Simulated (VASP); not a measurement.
# Ga16SiAs16 (a cell with a defect) in VASP: further runs

Runs on Ga16SiAs16 (a cell with a defect). Level: PBE. Tasks: single point.

All numbers are computed with VASP 6.6.1; they aren't measurements. Logs are shortened: lines on timing, memory, paths and dates and some standing lists are left out, and cuts for length are marked.

## Step 1: The cell of the first run

The cell holds a defect, 33 atoms: a = 9.812 Å, b = 9.812 Å, c = 9.812 Å, α = 109.47°, β = 109.47°, γ = 109.47°.

## Step 2: Single point, PBE

INCAR

```
SYSTEM = Ga16SiAs16
PREC = Accurate
ENCUT = 400
EDIFF = 1E-6
ISMEAR = -1
SIGMA = 0.01
LREAL = Auto
LASPH = .True.
NELM = 120
ALGO = Normal
ISIF = 2
LWAVE = .False.
LCHARG = .False.
GGA = PE
NELECT = 291.0
NBANDS = 168
GGA_COMPAT = .False.
```

KPOINTS

```
Automatic mesh
0
Gamma
  1 1 1
  0.25 0.25 0.25
```

POSCAR

```
Ga16SiAs16
1.0
   -5.6649742000      5.6649742000     -5.6649742000
    5.6649742000      5.6649742000      5.6649742000
    5.6649742000     -5.6649742000     -5.6649742000
Ga As Si
16 16 1
Direct
   -0.0013464005     -0.0001735467     -0.0025030033
    0.0020215527      0.2494850610      0.7506305540
    0.0021687878      0.5012481842      0.4990124761
   -0.0015303100      0.7480290818      0.2492500311
    0.2485846123     -0.0012316790      0.7500792033
    0.2491016259      0.2429748433      0.4924681974
    0.2485185665      0.5006511987      0.2481275515
    0.2394028623      0.7574566493      0.0069101026
    0.5003396137      0.0064939816      0.5069018444
    0.5003131392      0.2574729566      0.2558687757
    0.5006774250      0.4828074912     -0.0072416849
    0.5007298472      0.7432398218      0.7320904828
    0.7600710223      0.0167250883      0.2662675946
    0.7521353893      0.2505285943      0.0018104153
    0.7510300629      0.4933748932      0.7428519462
    0.7521724333      0.7522912138      0.5001131644
    0.0003786822      0.0000914151      0.7496269058
    0.0110449004      0.2591793169      0.5086430837
    0.0003454899      0.5002158969      0.2495349472
   -0.0117120052      0.7481998595     -0.0023366134
    0.2460163555     -0.0040910332      0.4996386669
    0.2460988384      0.2502933951      0.2454335396
    0.2530550642      0.5028645351     -0.0006630198
    0.2531665292      0.7499792278      0.7524508717
    0.5002002465      0.0088119645      0.2582507725
    0.5003183514      0.2404156801      0.0013008629
    0.5003471735      0.4915207041      0.7409655625
    0.5003254072      0.7518748552      0.4897421851
    0.7474739197     -0.0027110391     -0.0005600481
    0.7547182446      0.2500114946      0.7539351007
    0.7547633778      0.5044136630      0.4994885497
    0.7473786542      0.7500191941      0.2467810827
    0.4982116979      0.7490919276     -0.0017216592
```

Potentials or basis: VASP PAW PBE potentials, release 64 (Ga_d, As, Si).

Started as:

```sh
$ cat potpaw_PBE.64/Ga_d/POTCAR potpaw_PBE.64/As/POTCAR potpaw_PBE.64/Si/POTCAR > POTCAR
$ mpirun -np 1 vasp_std > vasp.out
```

OUTCAR:

```text
SYSTEM = Ga16SiAs16
   PREC = Accurate
   ENCUT = 400
   EDIFF = 1E-6
   ISMEAR = -1
   LREAL = Auto
   LASPH = .True.
   NELM = 120
   ISIF = 2
   GGA = PE
   NELECT = 291.0

 ion  position               nearest neighbor table
   1  0.999  1.000  0.997-  20 2.44  17 2.44  22 2.44  29 2.46
   2  0.002  0.249  0.751-  18 2.44  17 2.44  30 2.44  23 2.46
   3  0.002  0.501  0.499-  18 2.44  19 2.44  31 2.44  24 2.46
   4  0.998  0.748  0.249-  20 2.44  19 2.44  21 2.44  32 2.46
   5  0.249  0.999  0.750-  26 2.44  17 2.44  21 2.44  24 2.46
   6  0.249  0.243  0.492-  21 2.44  22 2.44  18 2.45  27 2.45
   7  0.249  0.501  0.248-  28 2.44  19 2.44  22 2.44  23 2.46
   8  0.239  0.757  0.007-  20 2.40  25 2.50  24 2.52  23 2.52  33 2.60
   9  0.500  0.006  0.507-  30 2.44  21 2.44  25 2.45  28 2.45
  10  0.500  0.257  0.256-  22 2.44  31 2.44  26 2.45  25 2.45
  11  0.501  0.483  0.993-  26 2.41  27 2.50  32 2.52  23 2.52  33 2.60
  12  0.501  0.743  0.732-  28 2.41  27 2.50  29 2.52  24 2.52  33 2.60
  13  0.760  0.017  0.266-  18 2.41  25 2.50  32 2.52  29 2.52  33 2.61
  14  0.752  0.251  0.002-  26 2.44  19 2.44  30 2.44  29 2.46
  15  0.751  0.493  0.743-  31 2.44  30 2.44  27 2.45  20 2.45
  16  0.752  0.752  0.500-  28 2.44  17 2.44  31 2.44  32 2.46
  17  0.000  0.000  0.750-   5 2.44  16 2.44   2 2.44   1 2.44
  18  0.011  0.259  0.509-  13 2.41   2 2.44   3 2.44   6 2.45
  19  0.000  0.500  0.250-   7 2.44   3 2.44   4 2.44  14 2.44
  20  0.988  0.748  0.998-   8 2.40   1 2.44   4 2.44  15 2.45
  21  0.246  0.996  0.500-   9 2.44   6 2.44   4 2.44   5 2.44
  22  0.246  0.250  0.245-  10 2.44   6 2.44   1 2.44   7 2.44
  23  0.253  0.503  0.999-   7 2.46   2 2.46  11 2.52   8 2.52  33 2.79
  24  0.253  0.750  0.752-   3 2.46   5 2.46  12 2.52   8 2.52  33 2.79
  25  0.500  0.009  0.258-   9 2.45  10 2.45   8 2.50  13 2.50  33 2.93
  26  0.500  0.240  0.001-  11 2.41   5 2.44  14 2.44  10 2.45
  27  0.500  0.492  0.741-  15 2.45   6 2.45  12 2.50  11 2.50  33 2.93
  28  0.500  0.752  0.490-  12 2.41   7 2.44  16 2.44   9 2.45
  29  0.747  0.997  0.999-  14 2.46   1 2.46  12 2.52  13 2.52  33 2.81
  30  0.755  0.250  0.754-  15 2.44   9 2.44  14 2.44   2 2.44
  31  0.755  0.504  0.499-  15 2.44  10 2.44  16 2.44   3 2.44
  32  0.747  0.750  0.247-   4 2.46  16 2.46  13 2.52  11 2.52  33 2.81
  33  0.498  0.749  0.998-   8 2.60  12 2.60  11 2.60  13 2.61  24 2.79  23 2.79  29 2.81  32 2.81
                            27 2.93  25 2.93

  LATTYP: Found a body centered cubic cell.
 ALAT       =    11.3299484000

  Lattice vectors:

 A1 = (  -5.6649742000,   5.6649742000,  -5.6649742000)
 A2 = (   5.6649742000,   5.6649742000,   5.6649742000)
 A3 = (   5.6649742000,  -5.6649742000,  -5.6649742000)

[... 170 lines left out ...]
   ISIF   =      2    stress and relaxation
   ISYM   =      2    0-nonsym 1-usesym 2-fastsym
   POTIM  = 0.5000    time-step for ionic-motion
   TEBEG  =    0.0;   TEEND  =   0.0 temperature during run
   PSTRESS=    0.0 pullay stress
   NELECT =     291.0000    total number of electrons
   NUPDOWN=      -1.0000    fix difference up-down
   EMIN   =  10.00;   EMAX   =-10.00  energy-range for DOS
   EFERMI =   0.00;   METHOD = LEGACY
   ISMEAR =    -1;   SIGMA  =   0.01  broadening in eV -4-tet -1-fermi 0-gaus
   EFERMI_NEDOS =   21; number of points for ismear=-14 and -15
   IALGO  =     38    algorithm
   IMIX   =      4    mixing-type and parameters
     AMIX     =   0.40;   BMIX     =  1.00
     AMIX_MAG =   1.60;   BMIX_MAG =  1.00
  volume/ion in A,a.u.               =      22.04       148.71
  Fermi-wavevector in a.u.,A,eV,Ry     =   1.206390  2.279747 19.801619  1.455378
  Thomas-Fermi vector in A             =   2.342059
   LORBIT       =      0    0 simple, 1 ext, 2 COOP (PROOUT), +10 PAW based schemes
   GGA     = PE    functional components
   LHFCALC =     F    Hartree Fock is set to
   AEXX    =    0.0000 exact exchange contribution
   IVDW    =     0    specifies the selected vdW correction
   LEPSILON=     F    determine dielectric tensor
   LRPA    =     F    only Hartree local field effects (RPA)
 non-spin polarized calculation
  energy-cutoff  :      400.00
  volume of cell :      727.20
 maximum number of plane-waves:     13172
 NGX is ok and might be reduce to    64
   NGX = 31   NGY = 31   NGZ = 31

 number of electron     291.0000049 magnetization

 Free energy of the ion-electron system (eV)
  ---------------------------------------------------
  ext. energy  EPLUGINS =         0.00000000
  ---------------------------------------------------
  free energy    TOTEN  =      -135.93152793 eV

  energy without entropy =     -135.91766324  energy(sigma->0) =     -135.92459559

 E-fermi :   5.0813     XC(G=0):  -9.6457

 val. band max:        3.5194168047   @ k =   0.2500   0.2500   0.2500
 cond. band min:       5.0813314232   @ k =   0.2500   0.2500   0.2500
 fundamental gap:      1.5619146186
 Fermi energy:         5.0813311671

 k-point     1 :       0.2500    0.2500    0.2500
  band No.  band energies     occupation
      1     -10.8828      2.00000
      2     -10.8614      2.00000
      3     -10.8604      2.00000
      4     -10.8556      2.00000
      5     -10.8503      2.00000
      6     -10.8496      2.00000
[... 149 lines left out ...]
    156       6.2408      0.00000
    157       6.3342      0.00000
 [bands above 157 left out]

------------------------ aborting loop because EDIFF is reached ----------------------------------------

  FORCE on cell =-STRESS in cart. coord.  units (eV):
  Direction    XX          YY          ZZ          XY          YZ          ZX
  --------------------------------------------------------------------------------------
  -------------------------------------------------------------------------------------
  Total       16.6824598     12.4295260     12.4398647     -0.0580516      0.0006381      0.0359137
  in kB       36.7550374     27.3849119     27.4076903     -0.1279002      0.0014058      0.0791256
  external PRESSURE =      30.5158799 kB  Pullay stress =       0.0000000 kB

 VOLUME and BASIS-vectors are now :
 -----------------------------------------------------------------------------
  energy-cutoff  :      400.00
  volume of cell :      727.20
      direct lattice vectors                 reciprocal lattice vectors
    -5.664974200  5.664974200 -5.664974200     0.000000000  0.088261655 -0.088261655
     5.664974200  5.664974200  5.664974200     0.088261655  0.088261655  0.000000000
     5.664974200 -5.664974200 -5.664974200     0.088261655  0.000000000 -0.088261655

 POSITION                                       TOTAL-FORCE (eV/Angst)
 -----------------------------------------------------------------------------------
      5.65744      5.67054     -5.64415        -0.000646      0.001303      0.003996
      5.65418     -2.82752     -2.85043        -0.000363      0.001544     -0.001240
      5.65416      0.02495      0.00038        -0.000849     -0.003443     -0.000355
     -0.00674      8.48188     -2.83073        -0.001943     -0.004699     -0.002665
      8.49895      2.81704      0.00059         0.004047     -0.001095      0.000759
      2.75511     -0.00222     -2.82453        -0.005078      0.001877     -0.000501
[... 25 lines left out ...]
      1.41297      7.08471     -1.38305         0.003929     -0.003964     -0.002095
      7.07645      1.41072     -4.23399         0.003198      0.001395     -0.004123
 -----------------------------------------------------------------------------------
    total drift:                               -0.036877      0.035852      0.015627

  FREE ENERGIE OF THE ION-ELECTRON SYSTEM (eV)
  ---------------------------------------------------
  free  energy   TOTEN  =      -135.9315279338 eV

  energy  without entropy=     -135.9176632423  energy(sigma->0) =     -135.92459559
```

stdout:

```text
POSCAR found type information on POSCAR GaAsSi
 POSCAR found :  3 types and      33 ions
 scaLAPACK will be used
 LDA part: xc-table for (Slater+PW92), standard interpolation
 POSCAR, INCAR and KPOINTS ok, starting setup
 FFT: planning ... GRIDC
 FFT: planning ... GRID_SOFT
 FFT: planning ... GRID
 WAVECAR not read
 entering main loop
 the old and the new charge density differ
 old charge density:   292.00000 new  291.00000
    0.120E+01
```

Run time: 8 min. Hardware: 1 thread of Intel Xeon 8259CL, shared host; peak memory 0.58 GiB.

What came out:

```
Free energy   : -135.9315 eV
Largest force : 0.014 eV/Å
```

Forces in eV/Å, atoms in the order of the input:
```
Ga  -0.001  0.001  0.004
Ga   0.000  0.002 -0.001
Ga  -0.001 -0.003  0.000
Ga  -0.002 -0.005 -0.003
Ga   0.004 -0.001  0.001
Ga  -0.005  0.002 -0.001
Ga   0.004 -0.004 -0.004
Ga   0.001 -0.001 -0.006
Ga   0.004 -0.002  0.000
Ga   0.002 -0.001 -0.003
Ga   0.002  0.002  0.006
Ga   0.002 -0.007 -0.002
Ga  -0.004 -0.005  0.009
Ga   0.004 -0.001 -0.002
Ga   0.002 -0.002 -0.001
Ga  -0.001  0.003  0.004
As  -0.009  0.011 -0.002
As  -0.005  0.002 -0.001
As  -0.008  0.011  0.002
As  -0.004 -0.004 -0.002
As  -0.003  0.000 -0.001
As   0.001 -0.004  0.003
As   0.000  0.004  0.003
As  -0.004  0.003 -0.001
As  -0.009  0.000 -0.001
As   0.002  0.000  0.000
As   0.008 -0.001  0.000
As   0.004  0.002  0.004
As   0.006 -0.005 -0.001
As   0.001  0.002  0.003
As   0.000  0.004 -0.001
As   0.004 -0.004 -0.002
Si   0.003  0.001 -0.004
```

Caveat: the k points lie up to 0.78 Å⁻¹ apart, too coarse for converged energies and pressures of a metal; the cell carries a net charge on a neutralising background, which shifts energy and pressure; the cell is charged against a uniform background, so pressure and absolute levels hang on convention; an odd number of electrons without spin polarisation forces a metal; a magnetic or distorted state may lie lower.

## Step 3: Single point, PBE

INCAR

```
SYSTEM = Ga16SiAs16
ALGO = Normal ; EDIFF = 1E-6
ENCUT = 400 ; GGA = PE
GGA_COMPAT = .False. ; ISIF = 2
ISMEAR = -1 ; LASPH = .True.
LCHARG = .True. ; LELF = .True.
LREAL = Auto ; LVHAR = .True.
LWAVE = .False. ; NBANDS = 168
NELECT = 290.0 ; NELM = 120
PREC = Accurate ; SIGMA = 0.01
```

KPOINTS is that of step 2.

POSCAR

```
Ga16SiAs16
1.0
   -5.6649742000      5.6649742000     -5.6649742000
    5.6649742000      5.6649742000      5.6649742000
    5.6649742000     -5.6649742000     -5.6649742000
Ga As Si
16 16 1
Direct
    0.0025724623      0.0014267078     -0.0002083012
   -0.0006360704      0.2482935924      0.7499032031
   -0.0005167062      0.5001516544      0.4983134661
    0.0024151362      0.7498722418      0.2512072391
    0.2491903990     -0.0003603318      0.7478888195
    0.2511230022      0.2484523868      0.4983071914
    0.2491831753      0.4981817463      0.2494751043
    0.2328623481      0.7499300533     -0.0001688076
    0.5010292608      0.0016815762      0.5013327542
    0.5008636912      0.2513558017      0.2513862751
    0.5008395384      0.4811653311     -0.0002553673
    0.5008408471      0.7498467283      0.7310067356
    0.7696255278      0.0186920252      0.2684308983
    0.7526175089      0.2514955912     -0.0001595364
    0.7510101415      0.4983892042      0.7481556401
    0.7525725522      0.7499384124      0.5013434916
    0.0009386131     -0.0001502941      0.7497522273
    0.0130430243      0.2620361354      0.5118981481
    0.0009372635      0.4999548670      0.2498074497
   -0.0106722907      0.7498872006     -0.0002809997
    0.2509128721     -0.0001096641      0.4996305669
    0.2509279316      0.2499311375      0.2497963715
    0.2518658063      0.5007215925     -0.0003145442
    0.2519355752      0.7499380959      0.7506739449
    0.5010868811     -0.0009348897      0.2489307858
    0.5008592699      0.2377273647     -0.0003127180
    0.5011105349      0.5009004510      0.7507621411
    0.5008520817      0.7498861562      0.4876022310
    0.7500832938     -0.0010670730     -0.0003035214
    0.7509669559      0.2499727507      0.7498387205
    0.7508910695      0.4998868111      0.4996662763
    0.7500237485      0.7499182086      0.2487965169
    0.5016198833      0.7499780951     -0.0001762881
```

Potentials or basis: VASP PAW PBE potentials, release 64 (Ga_d, As, Si).

Started as:

```sh
$ cat potpaw_PBE.64/Ga_d/POTCAR potpaw_PBE.64/As/POTCAR potpaw_PBE.64/Si/POTCAR > POTCAR
$ mpirun -np 1 vasp_std > vasp.out
```

OUTCAR:

```text
SYSTEM = Ga16SiAs16
   EDIFF = 1E-6
   ENCUT = 400
   GGA = PE
   ISIF = 2
   ISMEAR = -1
   LASPH = .True.
   LREAL = Auto
   NELECT = 290.0
   NELM = 120
   PREC = Accurate

 ion  position               nearest neighbor table
   1  0.003  0.001  1.000-  20 2.43  22 2.44  17 2.44  29 2.47
   2  0.999  0.248  0.750-  18 2.43  17 2.44  30 2.44  23 2.47
   3  0.999  0.500  0.498-  18 2.43  19 2.44  31 2.44  24 2.47
   4  0.002  0.750  0.251-  20 2.43  19 2.44  21 2.44  32 2.47
   5  0.249  1.000  0.748-  26 2.43  21 2.44  17 2.44  24 2.47
   6  0.251  0.248  0.498-  18 2.43  21 2.44  22 2.44  27 2.47
   7  0.249  0.498  0.249-  28 2.43  22 2.44  19 2.44  23 2.47
   8  0.233  0.750  1.000-  20 2.39  25 2.51  23 2.51  24 2.51  33 2.64
   9  0.501  0.002  0.501-  28 2.43  30 2.44  21 2.44  25 2.47
  10  0.501  0.251  0.251-  26 2.43  22 2.44  31 2.44  25 2.47
  11  0.501  0.481  1.000-  26 2.39  23 2.51  27 2.52  32 2.52  33 2.63
  12  0.501  0.750  0.731-  28 2.39  24 2.51  27 2.51  29 2.52  33 2.63
  13  0.770  0.019  0.268-  18 2.39  25 2.51  29 2.51  32 2.52  33 2.63
  14  0.753  0.251  1.000-  26 2.43  19 2.44  30 2.44  29 2.47
[... 250 lines left out ...]
  band No.  band energies     occupation
      1     -10.9025      2.00000
      2     -10.8786      2.00000
      3     -10.8779      2.00000
      4     -10.8754      2.00000
      5     -10.8681      2.00000
      6     -10.8681      2.00000
[... 149 lines left out ...]
    156       6.2976      0.00000
    157       6.2982      0.00000
 [bands above 157 left out]

------------------------ aborting loop because EDIFF is reached ----------------------------------------

  FORCE on cell =-STRESS in cart. coord.  units (eV):
  Direction    XX          YY          ZZ          XY          YZ          ZX
  --------------------------------------------------------------------------------------
  -------------------------------------------------------------------------------------
  Total        2.9496101      2.9492810      2.9578607     -0.0065716      0.0013513      0.0003415
  in kB        6.4986237      6.4978987      6.5168016     -0.0144787      0.0029771      0.0007523
  external PRESSURE =       6.5044413 kB  Pullay stress =       0.0000000 kB

 VOLUME and BASIS-vectors are now :
 -----------------------------------------------------------------------------
  energy-cutoff  :      400.00
  volume of cell :      727.20
      direct lattice vectors                 reciprocal lattice vectors
    -5.664974200  5.664974200 -5.664974200     0.000000000  0.088261655 -0.088261655
     5.664974200  5.664974200  5.664974200     0.088261655  0.088261655  0.000000000
     5.664974200 -5.664974200 -5.664974200     0.088261655  0.000000000 -0.088261655

 POSITION                                       TOTAL-FORCE (eV/Angst)
 -----------------------------------------------------------------------------------
      5.65730     -5.64114     -5.67028         0.006877     -0.001299      0.006528
     -0.00661      2.81977     -8.50298         0.005461      0.000086     -0.002745
     -0.00577      5.67246     -5.65163         0.004092      0.000403      0.001102
      5.65741      2.83861      2.81124         0.006288     -0.004339     -0.000730
      8.48805      2.83782      0.01450        -0.000063     -0.002735     -0.001357
      2.80777      0.00718     -2.83803         0.003054      0.002273     -0.002586
[... 25 lines left out ...]
      1.40883      7.08771     -1.41002        -0.001026      0.000647      0.000737
      7.07092      1.42629     -4.25703         0.000700     -0.002199      0.000887
 -----------------------------------------------------------------------------------
    total drift:                               -0.055931      0.052088     -0.031093

  FREE ENERGIE OF THE ION-ELECTRON SYSTEM (eV)
  ---------------------------------------------------
  free  energy   TOTEN  =      -141.0569357969 eV

  energy  without entropy=     -141.0569357969  energy(sigma->0) =     -141.05693580
```

stdout:

```text
POSCAR found type information on POSCAR GaAsSi
 POSCAR found :  3 types and      33 ions
 scaLAPACK will be used
 LDA part: xc-table for (Slater+PW92), standard interpolation
 POSCAR, INCAR and KPOINTS ok, starting setup
 FFT: planning ... GRIDC
 FFT: planning ... GRID_SOFT
 FFT: planning ... GRID
 WAVECAR not read
 entering main loop
 the old and the new charge density differ
 old charge density:   292.00000 new  290.00000
    0.123E+01
```

Wall time 7.8 min (1 thread of Intel Xeon 8259CL, shared host); peak memory 0.6 GiB.

Results:

| Property | Result |
| --- | --- |
| Free energy | -141.0569 eV |
| Largest force | 0.010 eV/Å |

Forces on the atoms (eV/Å):
```
Ga   0.007 -0.001  0.007
Ga   0.005  0.000 -0.003
Ga   0.004  0.000  0.001
Ga   0.006 -0.004 -0.001
Ga   0.000 -0.003 -0.001
Ga   0.003  0.002 -0.003
Ga  -0.001 -0.001  0.002
Ga  -0.002  0.001 -0.001
Ga   0.001 -0.001  0.004
Ga   0.002 -0.002 -0.003
Ga   0.007  0.004  0.005
Ga   0.008 -0.006 -0.004
Ga  -0.004 -0.007  0.003
Ga  -0.005 -0.005 -0.003
Ga   0.002 -0.006  0.005
Ga  -0.006  0.002  0.005
As  -0.003  0.002 -0.001
As  -0.001  0.006 -0.004
As  -0.005  0.005  0.002
As   0.003 -0.003 -0.001
As  -0.003  0.002  0.002
As  -0.004  0.003  0.000
As   0.003  0.005  0.002
As   0.002 -0.003 -0.005
As  -0.004 -0.002  0.002
As  -0.005  0.000 -0.003
As   0.004  0.003 -0.005
As  -0.004  0.004  0.000
As  -0.004 -0.002 -0.003
As  -0.003  0.004  0.000
As  -0.004  0.002 -0.001
As  -0.001  0.001  0.001
Si   0.001 -0.002  0.001
```

Levels at points of the mesh, in eV from the Fermi level:
```csv
k point,band 141,band 142,band 143,band 144,band 145,band 146,band 147,band 148,band 149,band 150
"(0.25, 0.25, 0.25)",-0.40,-0.40,-0.26,-0.26,-0.26,1.39,1.39,1.40,1.65,2.11
```

Caveat: the k points lie up to 0.78 Å⁻¹ apart; the cell carries a net charge on a neutralising background, which shifts energy and pressure; the cell is charged against a uniform background, so pressure and absolute levels hang on convention.

[end of part 1 of 2]
